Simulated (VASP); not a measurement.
Set up this calculation in VASP 6.6.1, as the native input.

```yaml
Task: single point
Functional: r2SCAN
Potentials_or_basis: VASP PAW PBE potentials, release 64 (Zr_sv, O)
Cutoff: 660 eV
k_mesh: 6 × 6 × 4
Occupations: gaussian, width 0.05 eV
Spin: no spin polarisation
Dipole_correction: no
Further_INCAR_settings: ALGO = Normal; EDIFF = 1e-06; NBANDS = 33
```

Crystal: ZrO2.

```
CELL_PARAMETERS angstrom
3.60187 0.00000 0.00007
0.00000 3.60168 -0.00017
0.00011 -0.00024 5.22870
ATOMIC_POSITIONS crystal
Zr 0.00005 0.99992 0.99999
Zr 0.50005 0.50002 0.50000
O 0.99993 0.49998 0.19670
O 0.00002 0.50005 0.69669
O 0.49992 0.00000 0.30331
O 0.50003 0.00002 0.80330
```

The input as run:

POSCAR

```
ZrO2
1.0
    3.6018745070     -0.0000012604      0.0000708906
   -0.0000030435      3.6016814011     -0.0001679826
    0.0001056053     -0.0002432607      5.2287049997
Zr O
2 4
Direct
    0.0000494531     -0.0000753125     -0.0000050792
    0.5000546593      0.5000211673      0.5000022199
   -0.0000696324      0.4999813038      0.1966987448
    0.0000183574      0.5000468066      0.6966923918
    0.4999196581      0.0000046729      0.3033099466
    0.5000275045      0.0000213618      0.8033017762
```

INCAR.step1

```
PREC = Accurate ; ENCUT = 660
ISMEAR = 0 ; SIGMA = 0.05
LREAL = False ; LASPH = True
NELM = 120 ; NBANDS = 33
GGA = PE ; ALGO = Normal
EDIFF = 1E-5 ; LWAVE = True
LCHARG = False ; GGA_COMPAT = False
```

INCAR.step2

```
PREC = Accurate ; ENCUT = 660
EDIFF = 1E-6 ; ISMEAR = 0
SIGMA = 0.05 ; LREAL = False
LASPH = True ; NELM = 120
ALGO = Normal ; ISIF = 2
LWAVE = False ; LCHARG = False
METAGGA = R2SCAN ; LMIXTAU = True
NBANDS = 33 ; ISTART = 1
GGA_COMPAT = False
```

KPOINTS

```
Automatic mesh
0
Gamma
  6 6 4
```

Potentials or basis: VASP PAW PBE potentials, release 64 (Zr_sv, O).

Command:

```sh
$ cat potpaw_PBE.64/Zr_sv/POTCAR potpaw_PBE.64/O/POTCAR > POTCAR
$ cp INCAR.step1 INCAR
$ mpirun -np 1 vasp_std > vasp.out
$ cp INCAR.step2 INCAR
$ mpirun -np 1 vasp_std > vasp.out
```

Results of the run:

The pressure is 0.0 GPa and the largest force is 0.025 eV/Å. The band gap on the k mesh is 4.61 eV (least direct gap 4.70 eV).

Caveat: the PAW data sets were made with another functional, which shifts forces and pressure a little.

Run time: 19 min on 1 thread of Oxide Virtual Turin-like Processor (shared host), peak memory 0.3 GiB.
